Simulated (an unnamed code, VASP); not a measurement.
**One calculation of SiSO, two programs**

The input POSCAR:

```
SiSO
1.0
    2.9902934270      0.0000000000      0.0000000000
   -1.4951467135      2.5896700725      0.0000000000
    0.0000000000      0.0000000000     28.4059763536
Si O S
1 1 1
Direct
    0.0000000000      0.0000000000      0.3227333829
    0.3333333333      0.6666666667      0.3529196657
    0.6666666667      0.3333333333      0.2748511574
```

File INCAR.step1:

```
PREC = Accurate
ENCUT = 520
EDIFF = 1E-5
ISMEAR = 0
SIGMA = 0.01
LREAL = False
LASPH = True
NELM = 80
ALGO = Normal
ISIF = 2
LWAVE = True
LCHARG = False
LDIPOL = True
IDIPOL = 3
DIPOL = 0.5 0.5 0.317
GGA = PE
NBANDS = 15
```

File INCAR.step2:

```
PREC = Accurate
ENCUT = 520
EDIFF = 1E-7
ISMEAR = 0
SIGMA = 0.01
LREAL = False
LASPH = True
NELM = 80
ALGO = Normal
ISIF = 2
LWAVE = False
LCHARG = False
LDIPOL = True
IDIPOL = 3
DIPOL = 0.5 0.5 0.317
METAGGA = R2SCAN
LHFCALC = True
AEXX = 0.25
LMIXTAU = True
PRECFOCK = Normal
ISTART = 1
NBANDS = 15
```

KPOINTS

```
Automatic mesh
0
Gamma
  6 6 1
```

Input for the unnamed code:

```yaml
crystal:
  lattice:
    - [2.990293427, 0.0, 0.0]
    - [-1.4951467135, 2.5896700725, 0.0]
    - [0.0, 0.0, 28.4059763536]
  atoms:
    - { symbol: Si, position: [0.0, 0.0, 0.3227333829] }
    - { symbol: O, position: [0.3333333333, 0.6666666667, 0.3529196657] }
    - { symbol: S, position: [0.6666666667, 0.3333333333, 0.2748511574] }
  periodic: [true, true, false]
kpoints:
  mp_grid: { grid: [6, 6, 1] }
  band_path:
    path: [[0.0, 0.0, 0.0], [0.5, 0.0, 0.0], [0.3333333333, 0.3333333333, 0.0]]
    npoints: 1
hamiltonian:
  xc: r2scan0
scf:
  occupations: { method: fixed }
  n_extra_bands: 4
output:
  forces: true
  stress: true
  eigenvalues: true
```

Alike in both runs: task single point; functional r2SCAN0; k mesh 6 × 6 × 1; no spin polarisation.

```csv
,VASP,unnamed code
version,VASP 6.6.1,unnamed code
potentials or method,"VASP PAW PBE potentials, release 64 (Si, O, S)","plane waves, PAW"
plane-wave cutoff (eV),520,500
occupations,"gaussian, width 0.01 eV",fixed
valence electrons in the cell,16,16
```

|  | VASP | unnamed code | unnamed code less VASP |
| --- | --- | --- | --- |
| gap on the k mesh at the Fermi level (eV) | 3.43 | 3.44 | +0.008 |
| rms of the force components (eV/Å) | 0.182 | 0.176 | -0.0062 |

VASP's potentials were made for PBE, not for r2SCAN0. Atom by atom the forces differ by 0.029 eV/Å (rms over components). The unnamed code's warnings: stress exchange threshold loose, stress scf threshold loose.

How long it took:

|  | unnamed code | VASP |
| --- | --- | --- |
| wall time | 38 s | not given |
| run on | 4 threads | 1 core |
| processor | Intel Xeon Platinum 8488C (Sapphire Rapids) | Intel Xeon 6975P-C (Granite Rapids) |
| launch command | `dft run input.yaml --threads 4 --pin off --max-ram 5529MiB --backend cpu --events-out ev --progress --plain --runs-dir out` | `mpirun -np 1 vasp_std > vasp.out` |

Each run was timed once on a host shared with other jobs, which can slow it. A run may also have computed things that aren't shown. The unnamed code was a development build. These times show the scale of the cost.
